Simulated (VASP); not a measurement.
Write the native input for VASP 6.6.1 that does the following.

| Quantity | Value |
| --- | --- |
| Task | single point |
| Functional | PBE |
| Potentials or basis | VASP PAW PBE potentials, release 64 (Al, Cu) |
| Cutoff | 520 eV |
| k mesh | 10 × 10 × 10 |
| Occupations | gaussian, width 0.15 eV |
| Spin | no spin polarisation |
| Dipole correction | no |
| Further INCAR settings | ALGO = Fast; EDIFF = 1e-06; NBANDS = 26 |

The structure of Al2Cu lies in POSCAR:

```
Al2Cu
1.0
   -3.1169500000      3.1169500000      2.4412820339
    3.1169500000     -3.1169500000      2.4412820339
    3.1169500000      3.1169500000     -2.4412820339
Al Cu
4 2
Direct
    0.1587211657      0.6587211657      0.8174423314
    0.6587211657      0.8412788343      0.5000000000
    0.8412788343      0.3412788343      0.1825576686
    0.3412788343      0.1587211657      0.5000000000
    0.7500000000      0.7500000000      0.0000000000
    0.2500000000      0.2500000000      0.0000000000
```

These files were run (other wordings do the same):

INCAR

```
SYSTEM = Al2Cu
ALGO     = Fast           ! electronic algorithm
EDIFF    = 1E-6           ! SCF threshold, eV
ENCUT    = 520            ! plane-wave cutoff, eV
GGA      = PE             ! functional
ISIF     = 2              ! what is computed and relaxed
ISMEAR   = 0              ! smearing method
LASPH    = .TRUE.         ! aspherical terms in the spheres
LCHARG   = .FALSE.        ! write CHGCAR
LREAL    = .FALSE.        ! projectors in reciprocal space
LWAVE    = .FALSE.        ! write WAVECAR
NBANDS   = 26             ! bands
NELM     = 60             ! most SCF steps
PREC     = Accurate       ! precision mode
SIGMA    = 0.15           ! smearing width, eV
```

KPOINTS

```
k-points
0
G
  10 10 10
  0 0 0
```

Potentials or basis: VASP PAW PBE potentials, release 64 (Al, Cu).

Command:

```bash
$ cat potpaw_PBE.64/Al/POTCAR potpaw_PBE.64/Cu/POTCAR > POTCAR
$ mpirun -np 1 vasp_std > vasp.out
```

It gave:

The pressure is -5.0 GPa, the largest force is 0.043 eV/Å and the band gap on the k mesh is zero (bands 17 and 18 overlap by 4.42 eV).

Caveat: the cell stands under tension.

It took 8.7 min on 1 thread of AMD EPYC 7R43 64-Core Processor (Zen 3), with other jobs on the host, peak memory 0.34 GiB.
